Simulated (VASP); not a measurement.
# Ba3Bi2 (R-3m) in VASP: single point with PBE

Aim: the single point of Ba3Bi2 with PBE.

Everything below comes from runs of VASP 6.6.1. Logs are shortened: lines on timing, memory, paths and dates and some standing lists are left out, and cuts for length are marked.

### Step 1. The cell of the first run

It takes space group R-3m (No. 166, trigonal). Conventional cell: a = 5.822 Å, b = 5.822 Å, c = 23.762 Å, α = 90.00°, β = 90.00°, γ = 120.00°. Ba (site symmetry -3m) has 6 Bi at 3.75 Å and 6 Ba at 4.21 Å within 4.9 Å. Within 4.6 Å of Ba (site symmetry 3m) lie 4 Bi at 3.47 to 4.20 Å and 6 Ba at 4.21 to 4.41 Å. Bi (site symmetry 3m) has 7 Ba at 3.47 to 4.20 Å and 4 Bi at 4.59 to 4.73 Å within 4.8 Å.

The cell was generated, and may not be a known phase.

### Step 2. Single point, PBE

INCAR

```
PREC = Accurate ; ENCUT = 500
EDIFF = 1E-6 ; ISMEAR = 0
SIGMA = 0.2 ; LREAL = False
LASPH = True ; NELM = 120
ALGO = Normal ; ISIF = 2
LWAVE = False ; LCHARG = False
GGA = PE ; NBANDS = 38
GGA_COMPAT = False
```

KPOINTS

```
regular mesh
0
Gamma
  4 4 4
```

POSCAR

```
Ba3Bi2
1.0
    2.9108024809      1.6805525959      7.9205592137
   -2.9108024809      1.6805525959      7.9205592137
    0.0000000000     -3.3611051918      7.9205592137
Ba Bi
3 2
Direct
    0.0000000000      0.0000000000      0.0000000000
    0.7732276754      0.7732276754      0.7732276754
    0.2267723246      0.2267723246      0.2267723246
    0.5965592970      0.5965592970      0.5965592970
    0.4034407030      0.4034407030      0.4034407030
```

Potentials or basis: VASP PAW PBE potentials, release 64 (Ba_sv, Bi_d).

Run with:

```console
> cat potpaw_PBE.64/Ba_sv/POTCAR potpaw_PBE.64/Bi_d/POTCAR > POTCAR
> mpirun -np 1 vasp_std > vasp.out
```

OUTCAR:

```text
PREC = Accurate
   ENCUT = 500
   EDIFF = 1E-6
   ISMEAR = 0
   LREAL = False
   LASPH = True
   NELM = 120
   ISIF = 2
   GGA = PE

 ion  position               nearest neighbor table
   1  0.000  0.000  0.000-   4 3.75   5 3.75   4 3.75   4 3.75   5 3.75   5 3.75   3 4.21   2 4.21
                             3 4.21   2 4.21   3 4.21   2 4.21
   2  0.773  0.773  0.773-   5 3.47   5 3.47   5 3.47   4 4.20   1 4.21   1 4.21   1 4.21   3 4.41
                             3 4.41   3 4.41
   3  0.227  0.227  0.227-   4 3.47   4 3.47   4 3.47   5 4.20   1 4.21   1 4.21   1 4.21   2 4.41
                             2 4.41   2 4.41
   4  0.597  0.597  0.597-   3 3.47   3 3.47   3 3.47   1 3.75   1 3.75   1 3.75   2 4.20
   5  0.403  0.403  0.403-   2 3.47   2 3.47   2 3.47   1 3.75   1 3.75   1 3.75   3 4.20

  LATTYP: Found a trigonal (rhomboedric) cell.
 ALAT       =     8.6042016694
 COS(alpha) =     0.7711060539

  Lattice vectors:

 A1 = (   2.9108024809,   1.6805525959,   7.9205592137)
 A2 = (  -2.9108024809,   1.6805525959,   7.9205592137)
 A3 = (   0.0000000000,  -3.3611051918,   7.9205592137)

Analysis of symmetry for initial positions (statically):
=====================================================================
 Subroutine PRICEL returns:
 Original cell was already a primitive cell.

 Routine SETGRP: Setting up the symmetry group for a
 trigonal (rhombohedral) supercell.

 Subroutine GETGRP returns: Found 12 space group operations
 (whereof 12 operations were pure point group operations)
 out of a pool of 12 trial point group operations.

The static configuration has the point symmetry D_3d.

Analysis of symmetry for dynamics (positions and initial velocities):
=====================================================================
 Subroutine PRICEL returns:
 Original cell was already a primitive cell.

 Routine SETGRP: Setting up the symmetry group for a
 trigonal (rhombohedral) supercell.

 Subroutine GETGRP returns: Found 12 space group operations
 (whereof 12 operations were pure point group operations)
 out of a pool of 12 trial point group operations.

The dynamic configuration has the point symmetry D_3d.

 Subroutine INISYM returns: Found 12 space group operations
 (whereof 12 operations are pure point group operations),
 and found     1 'primitive' translations

----------------------------------------------------------------------------------------

                                     Primitive cell

  volume of cell :     232.4727

  direct lattice vectors                    reciprocal lattice vectors
     2.910802481  1.680552596  7.920559214     0.171773936  0.099173728  0.042084571
    -2.910802481  1.680552596  7.920559214    -0.171773936  0.099173728  0.042084571
     0.000000000 -3.361105192  7.920559214     0.000000000 -0.198347457  0.042084571

  length of vectors
     8.604201669  8.604201669  8.604201669     0.202762977  0.202762977  0.202762977

  position of ions in fractional coordinates (direct lattice)
     0.000000000  0.000000000  0.000000000
     0.773227675  0.773227675  0.773227675
     0.226772325  0.226772325  0.226772325
     0.596559297  0.596559297  0.596559297
     0.403440703  0.403440703  0.403440703

  ion indices of the primitive-cell ions
   primitive index   ion index
                 1           1
                 2           2
                 3           3
                 4           4
                 5           5

----------------------------------------------------------------------------------------

 KPOINTS: regular mesh

Automatic generation of k-mesh.
 Grid dimensions read from file:
 generate k-points for:    4    4    4

 Generating k-lattice:

  Cartesian coordinates                     Fractional coordinates (reciprocal lattice)
     0.042943484  0.024793432  0.010521143     0.250000000  0.000000000 -0.000000000
    -0.042943484  0.024793432  0.010521143     0.000000000  0.250000000 -0.000000000
     0.000000000 -0.049586864  0.010521143    -0.000000000 -0.000000000  0.250000000

  Length of vectors
     0.050690744  0.050690744  0.050690744

  Shift w.r.t. Gamma in fractional coordinates (k-lattice)
     0.000000000  0.000000000  0.000000000

 Subroutine IBZKPT returns following result:
 ===========================================

 Found     13 irreducible k-points:

 Following reciprocal coordinates:
            Coordinates               Weight
  0.000000  0.000000  0.000000      1.000000
  0.250000  0.000000 -0.000000      6.000000
  0.500000  0.000000 -0.000000      3.000000
  0.250000  0.250000 -0.000000      6.000000
  0.500000  0.250000 -0.000000     12.000000
 -0.250000  0.250000  0.000000      6.000000
  0.500000  0.500000 -0.000000      3.000000
  0.250000  0.250000  0.250000      2.000000
  0.500000  0.250000  0.250000      6.000000
 -0.250000  0.250000  0.250000      6.000000
  0.500000  0.500000  0.250000      6.000000
 -0.250000  0.500000  0.250000      6.000000
  0.500000  0.500000  0.500000      1.000000
   k-points           NKPTS =     13   k-points in BZ     NKDIM =     13   number of bands    NBANDS=     38
   number of dos      NEDOS =    301   number of ions     NIONS =      5
   total plane-waves  NPLWV = 262144
   dimension x,y,z NGX =    64 NGY =   64 NGZ =   64
   dimension x,y,z NGXF=   128 NGYF=  128 NGZF=  128
   ions per type =               3   2
   NGX,Y,Z   is equivalent  to a cutoff of  12.37, 12.37, 12.37 a.u.
   NGXF,Y,Z  is equivalent  to a cutoff of  24.73, 24.73, 24.73 a.u.
 SYSTEM =  unknown system
   PREC   = accura    normal or accurate (medium, high low for compatibility)
   ISTART =      0    job   : 0-new  1-cont  2-samecut
   ICHARG =      2    charge: 1-file 2-atom 10-const
   ISPIN  =      1    spin polarized calculation?
   LNONCOLLINEAR =      F non collinear calculations
   LSORBIT =      F    spin-orbit coupling
   LASPH  =      T    aspherical Exc in radial PAW
   ENCUT  =  500.0 eV  36.75 Ry    6.06 a.u.  15.69 15.69 15.69*2*pi/ulx,y,z
   NELM   =    120;   NELMIN=  2; NELMDL= -5     # of ELM steps
   EDIFF  = 0.1E-05   stopping-criterion for ELM
   LREAL  =      F    real-space projection
   EDIFFG = 0.1E-04   stopping-criterion for IOM
   NSW    =      0    number of steps for IOM
   IBRION =     -1    ionic relax: 0-MD 1-quasi-New 2-CG
   NFREE  =      0    steps in history (QN), initial steepest desc. (CG)
   ISIF   =      2    stress and relaxation
   ISYM   =      2    0-nonsym 1-usesym 2-fastsym
   POTIM  = 0.5000    time-step for ionic-motion
   TEBEG  =    0.0;   TEEND  =   0.0 temperature during run
   PSTRESS=    0.0 pullay stress
   NELECT =      60.0000    total number of electrons
   NUPDOWN=      -1.0000    fix difference up-down
   EMIN   =  10.00;   EMAX   =-10.00  energy-range for DOS
   EFERMI =   0.00;   METHOD = LEGACY
   ISMEAR =     0;   SIGMA  =   0.20  broadening in eV -4-tet -1-fermi 0-gaus
   EFERMI_NEDOS =   21; number of points for ismear=-14 and -15
   IALGO  =     38    algorithm
   IMIX   =      4    mixing-type and parameters
     AMIX     =   0.40;   BMIX     =  1.00
     AMIX_MAG =   1.60;   BMIX_MAG =  1.00
  volume/ion in A,a.u.               =      46.49       313.76
  Fermi-wavevector in a.u.,A,eV,Ry     =   1.042320  1.969700 14.781804  1.086432
  Thomas-Fermi vector in A             =   2.176980
   LORBIT       =      0    0 simple, 1 ext, 2 COOP (PROOUT), +10 PAW based schemes
   GGA     = PE    functional components
   LHFCALC =     F    Hartree Fock is set to
   AEXX    =    0.0000 exact exchange contribution
   IVDW    =     0    specifies the selected vdW correction
   LEPSILON=     F    determine dielectric tensor
   LRPA    =     F    only Hartree local field effects (RPA)
 non-spin polarized calculation
 Gauss-broadening in eV      SIGMA  =   0.20
  energy-cutoff  :      500.00
  volume of cell :      232.47
 maximum number of plane-waves:      5933
 NGX is ok and might be reduce to    64

 number of electron      60.0000000 magnetization

 Free energy of the ion-electron system (eV)
  ---------------------------------------------------
  ext. energy  EPLUGINS =         0.00000000
  ---------------------------------------------------
  free energy    TOTEN  =       -17.28147473 eV

  energy without entropy =      -17.26342939  energy(sigma->0) =      -17.27245206

 E-fermi :   3.3966     XC(G=0):  -8.2892

 val. band max:        3.3461112681   @ k =   0.0000   0.0000   0.0000
 cond. band min:       3.6401158037   @ k =   0.5000   0.2500  -0.0000
 fundamental gap:      0.2940045356
 Fermi energy:         3.3966453155

 k-point     1 :       0.0000    0.0000    0.0000
  band No.  band energies     occupation
      1     -25.4552      2.00000
      2     -25.4280      2.00000
      3     -25.1740      2.00000
      4     -18.4692      2.00000
      5     -18.4692      2.00000
      6     -18.4669      2.00000
[... 30 lines left out ...]
     37       5.6479      0.00000
     38       5.7494      0.00000

 k-point     2 :       0.2500    0.0000   -0.0000
  band No.  band energies     occupation
      1     -25.4501      2.00000
      2     -25.4307      2.00000
      3     -25.1752      2.00000
      4     -18.4685      2.00000
      5     -18.4668      2.00000
      6     -18.4667      2.00000
[... 30 lines left out ...]
     37       5.7416      0.00000
     38       6.1592      0.00000

 k-point     3 :       0.5000    0.0000   -0.0000
  band No.  band energies     occupation
      1     -25.4433      2.00000
      2     -25.4351      2.00000
      3     -25.1764      2.00000
      4     -18.4677      2.00000
      5     -18.4669      2.00000
      6     -18.4642      2.00000
[... 30 lines left out ...]
     37       5.7413      0.00000
[... 330 lines left out ...]
 k-point    12 :      -0.2500    0.5000    0.2500
  band No.  band energies     occupation
      1     -25.4429      2.00000
      2     -25.4355      2.00000
      3     -25.1764      2.00000
      4     -18.4672      2.00000
      5     -18.4666      2.00000
      6     -18.4650      2.00000
[... 30 lines left out ...]
     37       5.6127      0.00000
     38       5.8736      0.00000

 k-point    13 :       0.5000    0.5000    0.5000
  band No.  band energies     occupation
      1     -25.4517      2.00000
      2     -25.4317      2.00000
      3     -25.1738      2.00000
      4     -18.4687      2.00000
      5     -18.4687      2.00000
      6     -18.4674      2.00000
[... 30 lines left out ...]
     37       6.5459      0.00000
     38       6.5539      0.00000

------------------------ aborting loop because EDIFF is reached ----------------------------------------

  FORCE on cell =-STRESS in cart. coord.  units (eV):
  Direction    XX          YY          ZZ          XY          YZ          ZX
  --------------------------------------------------------------------------------------
  -------------------------------------------------------------------------------------
  Total        0.6128996      0.6128996     -0.0632267      0.0000000     -0.0000000      0.0000000
  in kB        4.2240396      4.2240396     -0.4357515      0.0000000     -0.0000000      0.0000000
  external PRESSURE =       2.6707759 kB  Pullay stress =       0.0000000 kB

 VOLUME and BASIS-vectors are now :
 -----------------------------------------------------------------------------
  energy-cutoff  :      500.00
  volume of cell :      232.47
      direct lattice vectors                 reciprocal lattice vectors
     2.910802481  1.680552596  7.920559214     0.171773936  0.099173728  0.042084571
    -2.910802481  1.680552596  7.920559214    -0.171773936  0.099173728  0.042084571
     0.000000000 -3.361105192  7.920559214     0.000000000 -0.198347457  0.042084571

 POSITION                                       TOTAL-FORCE (eV/Angst)
 -----------------------------------------------------------------------------------
      0.00000      0.00000      0.00000         0.000000     -0.000000     -0.000000
      0.00000      0.00000     18.37319         0.000000      0.000000      0.093850
      0.00000      0.00000      5.38849         0.000000     -0.000000     -0.093850
      0.00000      0.00000     14.17525         0.000000      0.000000      0.026256
      0.00000      0.00000      9.58643         0.000000     -0.000000     -0.026256
 -----------------------------------------------------------------------------------
    total drift:                                0.000000      0.000000     -0.000000

  FREE ENERGIE OF THE ION-ELECTRON SYSTEM (eV)
  ---------------------------------------------------
  free  energy   TOTEN  =       -17.2814747292 eV

  energy  without entropy=      -17.2634293946  energy(sigma->0) =      -17.27245206
```

Run time: 3.8 min. Hardware: 1 thread of Intel Xeon 8481C, shared host; peak memory 0.59 GiB.

Results:

```
Free energy   : -17.2815 eV
Pressure      : 0.3 GPa
Largest force : 0.094 eV/Å
```

Forces in eV/Å, atoms in the order of the input:
```
Ba   0.000  0.000  0.000
Ba   0.000  0.000  0.094
Ba   0.000  0.000 -0.094
Bi   0.000  0.000  0.026
Bi   0.000  0.000 -0.026
```

Stress tensor (GPa, compression positive):
```
 0.42  0.00  0.00
 0.00  0.42  0.00
 0.00  0.00 -0.04
```

Levels at points of the mesh, in eV from the Fermi level:
```csv
k point,band 27,band 28,band 29,band 30,band 31,band 32,band 33,band 34
"(0.00, 0.00, 0.00)",-2.05,-1.32,-1.32,-0.31,-0.05,0.90,0.90,1.52
"(0.50, 0.00, 0.00)",-1.36,-1.20,-1.18,-0.46,0.48,0.78,0.93,1.11
"(0.50, 0.50, 0.00)",-1.33,-1.26,-1.12,-0.70,0.27,1.24,1.36,1.42
"(0.50, 0.50, 0.50)",-1.96,-1.67,-1.19,-1.19,0.44,0.44,0.63,1.54
```

Caveat: spin-orbit coupling is left out, which moves the levels of the heavy elements.
